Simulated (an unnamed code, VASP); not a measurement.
## Yb: VASP beside the unnamed code

```xyz
1
Lattice="0.0000 2.7431 2.7431 2.7431 0.0000 2.7431 2.7431 2.7431 0.0000" Properties=species:S:1:pos:R:3 pbc="T T T"
Yb    0.0000    0.0000    0.0000
```

Alike in both runs: task relaxation of cell and atoms; functional LDA; k mesh 10 × 10 × 10; occupations fermi-dirac, width 0.1 eV; no spin polarisation.

```csv
,VASP,unnamed code
version,VASP 6.6.1,unnamed code
potentials or method,"VASP PAW PBE potentials, release 64 (Yb), cutoff 600 eV","plane waves (420 eV) with PAW, scalar-relativistic"
valence electrons in the cell,24,24
```

The unnamed code gave:

| Property | Result |
| --- | --- |
| relaxed volume (Å³/atom) | 29.66 |
| relaxed cell length with the largest relative difference (Å) | 3.475 |

Task: Which values does VASP return?

Result: Relaxed volume (Å³/atom): 29.80; relaxed cell length with the largest relative difference (Å): 3.480.

VASP's potentials were made for PBE, not for LDA, and the unnamed code warns of the same on its side. LDA's correlation is that of Perdew and Zunger in VASP and of Perdew and Wang (1992) in the unnamed code.

Neither program's run includes spin-orbit coupling. Noted on VASP's run: the volume moved by over 15 %.
